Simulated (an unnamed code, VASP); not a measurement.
Two plane-wave programs on Mg

File POSCAR:

```
Mg
1.0
    3.1768261656      0.0000000000      0.0000000000
   -1.5884130828      2.7512121628      0.0000000000
    0.0000000000      0.0000000000     10.3188620100
Mg
4
Direct
    0.6666666667      0.3333333333      0.7500000000
    0.0000000000      0.0000000000      0.5000000000
    0.3333333333      0.6666666667      0.2500000000
    0.0000000000      0.0000000000      0.0000000000
```

The input INCAR.step1:

```
ALGO = Normal
EDIFF = 1E-5
ENCUT = 520
GGA = PE
ISIF = 2
ISMEAR = -1
LASPH = T
LCHARG = F
LREAL = F
LWAVE = T
NBANDS = 12
NELM = 60
PREC = Accurate
SIGMA = 0.05
```

Contents of INCAR.step2:

```
ALGO = Normal
EDIFF = 1E-6
ENCUT = 520
GGA = PE
HFSCREEN = 0.2079
ISIF = 2
ISMEAR = -1
ISTART = 1
LASPH = T
LCHARG = F
LHFCALC = T
LREAL = F
LWAVE = F
NBANDS = 12
NELM = 60
PREC = Accurate
PRECFOCK = Normal
SIGMA = 0.05
```

Contents of KPOINTS:

```
k-points
0
Gamma
  6 6 2
```

input.yaml

```yaml
crystal:
  lattice:
    - [3.1768261656, 0.0, 0.0]
    - [-1.5884130828, 2.7512121628, 0.0]
    - [0.0, 0.0, 10.31886201]
  atoms:
    - { symbol: Mg, position: [0.6666666667, 0.3333333333, 0.75] }
    - { symbol: Mg, position: [0.0, 0.0, 0.5] }
    - { symbol: Mg, position: [0.3333333333, 0.6666666667, 0.25] }
    - { symbol: Mg, position: [0.0, 0.0, 0.0] }
hamiltonian:
  xc: hse06
  pseudopotentials: { kind: paw }
kpoints:
  mp_grid: { grid: [6, 6, 2] }
scf:
  occupations: { method: fermi_dirac, width: 0.05 }
  n_extra_bands: 10
output:
  forces: true
  stress: true
  eigenvalues: true
  dos: { projected: true, de: 0.05 }
```

Alike in both runs: functional HSE06; k mesh 6 × 6 × 2; occupations fermi-dirac, width 0.05 eV; no spin polarisation.

|  | VASP | unnamed code |
| --- | --- | --- |
| version | VASP 6.6.1 | unnamed code |
| potentials or method | VASP PAW PBE potentials, release 64 (Mg) | unnamed-code PAW |
| plane-wave cutoff (eV) | 520 | 420 |
| valence electrons in the cell | 8 | 40 |
| task | single point | projected density of states |

```csv
,VASP,unnamed code,unnamed code less VASP
gap on the k mesh at the Fermi level (eV),none,none,-
pressure (GPa),0.5,0.7,+0.18
"traceless stress, the component that is largest in VASP (GPa)",0.77,0.78,+0.015
```

A gap of «none» marks a metal or a gap that the smearing closes. VASP's potentials hold 8 valence electrons a cell and the unnamed code's 40, so a difference there can come from the potentials and not from the codes.

The k mesh is coarse, so the values compare programs but aren't converged.

How long it took:

|  | VASP | unnamed code |
| --- | --- | --- |
| wall time | not given | 19 s |
| run on | 1 core | 2 threads |
| processor | Intel Xeon Platinum 8124M (Skylake/Cascade Lake) | AMD EPYC 7R43 (Zen 3) |
| launch command | `mpirun -np 1 vasp_std > vasp.out` | `dft run input.yaml --threads 2 --pin off --max-ram 5632MiB --backend cpu --events-out ev --progress --plain --runs-dir out` |

Each time is that of a single run on a host shared with other jobs, which can slow it. A run may also have computed things that aren't shown. The unnamed code was a development build. These times show the scale of the cost.
